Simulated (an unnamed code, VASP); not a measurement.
**One calculation of Fe, two programs**

```
Fe
1.0
     4.16996    0.00000    0.00000
     0.00000    3.80341    0.00000
     0.00000    0.00000   17.20380
Fe
4
Direct
  0.99955 0.75000 0.46443
  0.50045 0.25000 0.46443
  0.49955 0.75000 0.53557
  0.00045 0.25000 0.53557
```

Alike in both runs: task single point; functional LDA; k mesh 8 × 9 × 1; occupations fermi-dirac, width 0.05 eV; collinear spin.

|  | VASP | unnamed code |
| --- | --- | --- |
| version | VASP 6.6.1 | unnamed code |
| potentials or method | VASP PAW LDA potentials, release 64 (Fe), cutoff 520 eV | all-electron LAPW, scalar-relativistic |

```csv
,VASP,unnamed code,unnamed code less VASP
rms of the force components (eV/Å),0.117,0.007,-0.1106
net moment per atom (μB),2.67,2.75,+0.076
size of the moment on the site where the two differ most (μB),2.54,2.62,+0.081
```

LDA's correlation is that of Perdew and Zunger in VASP and of Perdew and Wang (1992) in the unnamed code. Site moments also hang on the region over which each program counts them. Atom by atom the forces differ by 0.111 eV/Å (rms over components). The unnamed code ran all-electron here, and VASP with PAW potentials. The unnamed code's warnings: slab cell height set, structure snapped to symmetry.

Run times:

|  | VASP | unnamed code |
| --- | --- | --- |
| wall time | not given | 152 s |
| run on | 1 core | 2 threads |
| processor | Intel Xeon Platinum 8259CL (Skylake/Cascade Lake) | Intel Xeon Platinum 8488C (Sapphire Rapids) |
| launch command | `mpirun -np 1 vasp_std > vasp.out` | `dft run input.yaml --threads 2 --pin off --max-ram 6144MiB --backend cpu --events-out ev --progress --plain --runs-dir out` |

Each time is that of a single run on a shared host, so it is rough. A run may also have computed things that aren't shown. The unnamed code was a development build.
